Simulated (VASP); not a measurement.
A run of VASP 6.6.1 is set up as follows.

The input INCAR:

```
SYSTEM = Ni3O
ALGO = Normal
EDIFF = 1E-6
ENCUT = 600
GGA = PE
GGA_COMPAT = .False.
ISIF = 2
ISMEAR = 0
LASPH = .True.
LCHARG = .True.
LELF = .True.
LREAL = .False.
LVHAR = .True.
LWAVE = .False.
NBANDS = 46
NELM = 120
PREC = Accurate
SIGMA = 0.2
```

Contents of KPOINTS:

```
k-points
0
Gamma
  6 6 4
  0 0 0
```

The input POSCAR:

```
Ni3O
1.0
    0.0000000000      3.7381292846      0.0000000000
    0.0000000000      0.0000000000      3.7381292846
    7.4762585693      0.0000000000      0.0000000000
Ni O
6 2
Direct
    0.0000000000      0.0000000000      0.2500000000
    0.0000000000      0.0000000000      0.7500000000
    0.5000000000      0.0000000000      0.5000000000
    0.5000000000      1.0000000000      1.0000000000
    0.0000000000      0.5000000000      0.5000000000
    1.0000000000      0.5000000000      0.0000000000
    0.0000000000      0.0000000000      0.0000000000
    0.0000000000      0.0000000000      0.5000000000
```

Potentials or basis: VASP PAW PBE potentials, release 64 (Ni, O).

The run is started by

```console
$ cat potpaw_PBE.64/Ni/POTCAR potpaw_PBE.64/O/POTCAR > POTCAR
$ mpirun -np 1 vasp_std > vasp.out
```

Q: Predict the pressure.

A: 0.8 GPa.

Q: Estimate the band gap on the k mesh.

A: Zero (bands 36 and 37 overlap by 1.19 eV).

Caveat: the run has no spin polarisation. With open d or f shells a metallic result of PBE can be an artefact of self-interaction; +U or a hybrid may open a gap.

Timing: the PBE single point behind this (8 atoms in its input) took 3.9 min (wall time) on one MPI rank of Intel Xeon 8481C. The host was shared, so the time is rough.
